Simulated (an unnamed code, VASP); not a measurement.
One calculation of Ca, two programs

```
CELL_PARAMETERS angstrom
-2.30720 2.30720 2.20640
2.30720 -2.30720 2.20640
2.30720 2.30720 -2.20640
ATOMIC_POSITIONS crystal
Ca 0.00000 0.00000 0.00000
```

Change from the starting cell: strain +0.030 along x and y, -0.015 along z, atoms carried along.

Alike in both runs: task single point; functional r2SCAN; k mesh 16 × 16 × 16; occupations gaussian, width 0.15 eV; no spin polarisation.

|  | VASP | unnamed code |
| --- | --- | --- |
| version | VASP 6.6.1 | unnamed code |
| potentials or method | VASP PAW PBE potentials, release 64 (Ca_sv) | scalar-relativistic, plane waves, PAW |
| plane-wave cutoff (eV) | 520 | 500 |
| valence electrons in the cell | 10 | 10 |

```tsv
	VASP	unnamed code	unnamed code less VASP
gap on the k mesh at the Fermi level (eV)	none	none	-
pressure (GPa)	-1.2	-1.3	-0.04
traceless stress, the component that is largest in VASP (GPa)	0.08	0.08	+0.001
```

VASP's potentials were made for PBE, not for r2SCAN. A gap of «none» marks a metal or a gap that the smearing closes.

Run times:

|  | VASP | unnamed code |
| --- | --- | --- |
| wall time | not given | 21 s |
| run on | 1 core | 1 thread |
| processor | Intel Xeon Platinum 8559C (Emerald Rapids) | Arm Neoverse V1 |
| launch command | `mpirun -np 1 vasp_std > vasp.out` | `dft run input.yaml --threads 1 --pin off --max-ram 2560MiB --backend cpu --events-out ev --progress --plain --runs-dir out` |

Each run was timed once on a shared host, so it is rough. A time includes anything else that the run computed. The unnamed code was a development build. These times show the scale of the cost.
